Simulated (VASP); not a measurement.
The system is Nb.

```xyz
2
Lattice="0.0000 3.2195 3.2195 3.2195 0.0000 3.2195 3.2195 3.2195 0.0000" Properties=species:S:1:pos:R:3 pbc="T T T"
Nb    0.0000    0.0000    0.0000
Nb    1.6098    1.6098    1.6098
```

This isn't the form of Nb at room conditions, which is bcc.

- Program: VASP 6.6.1
- Task: relaxation of cell and atoms
- Functional: PBE
- Potentials or basis: VASP PAW PBE potentials, release 64 (Nb_sv)
- Cutoff: 600 eV
- k mesh: 11 × 11 × 11
- Occupations: fermi-dirac, width 0.08 eV
- Spin: no spin polarisation

At the start: pressure -10.1 GPa; volume 33.37 Å³/atom.

How do energy, volume and symmetry change on relaxing?

Over 3 steps the energy falls by 293.0 meV/atom and the volume is 25.83 Å³/atom (-22.6 %); space group Fd-3m (No. 227, to 0.1 Å) before and after.

The path:
```tsv
step	energy change (eV)	largest force (eV/Å)	pressure (GPa)	volume (Å³)
1	0.0000	0.0000	-10.08	66.74
2	-0.5396	0.0000	4.86	48.44
3	-0.5860	0.0000	0.02	51.66
```

Final structure:
```
Nb
1.0
     0.00000    2.95593    2.95593
     2.95593    0.00000    2.95593
     2.95593    2.95593    0.00000
Nb
2
Direct
  0.00000 0.00000 0.00000
  0.25000 0.25000 0.25000
```

Caveat: the volume moved by over 15 % at a fixed basis, so the end points are rough.

The PBE cell relaxation behind this (2 atoms in its input) took 83 s of wall time on one MPI rank of Intel Xeon 6975P-C (Granite Rapids). Command: `mpirun -np 1 vasp_std > vasp.out`. The host was shared, so the time is rough.
